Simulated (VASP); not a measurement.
Set up this calculation in VASP 6.6.1, as the native input.

- Task: single point
- Functional: PBEsol
- Potentials or basis: VASP PAW PBE potentials, release 64 (Mo_sv)
- Cutoff: 520 eV
- k mesh: 11 × 11 × 10
- Occupations: fermi-dirac, width 0.05 eV
- Spin: no spin polarisation
- Dipole correction: no
- Further INCAR settings: ALGO = Normal; EDIFF = 1e-06; NBANDS = 13

The structure of Mo lies in POSCAR:

```
Mo
1.0
    2.8906603076     -0.0001357127     -0.9052739846
   -1.4445266964      2.1575817953      0.4549126488
   -0.8166754198     -0.0023225376      2.5002747904
Mo
1
Direct
    0.0000000000      0.0000000000      0.5000000000
```

These files were run (other wordings do the same):

INCAR

```
SYSTEM = Mo
  PREC = Accurate
  ENCUT = 520
  EDIFF = 1E-6
  ISMEAR = -1
  SIGMA = 0.05
  LREAL = .FALSE.
  LASPH = .TRUE.
  NELM = 60
  ALGO = Normal
  ISIF = 2
  LWAVE = .FALSE.
  LCHARG = .FALSE.
  GGA = PS
  NBANDS = 13
```

KPOINTS

```
regular mesh
0
G
  11 11 10
  0 0 0
```

Potentials or basis: VASP PAW PBE potentials, release 64 (Mo_sv).

Run with:

```bash
$ cat potpaw_PBE.64/Mo_sv/POTCAR > POTCAR
$ mpirun -np 1 vasp_std > vasp.out
```

Results of the run:

```yaml
Pressure: 30.8 GPa
Band_gap_on_the_k_mesh: zero (bands 7 and 8 overlap by 5.69 eV)
```

Caveat: the cell stands under pressure; the PAW data sets were made with another functional, which shifts forces and pressure a little.

It took 17 s on 1 thread of Intel(R) Xeon(R) Platinum 8559C (Emerald Rapids), on a shared host, peak memory 0.17 GiB.
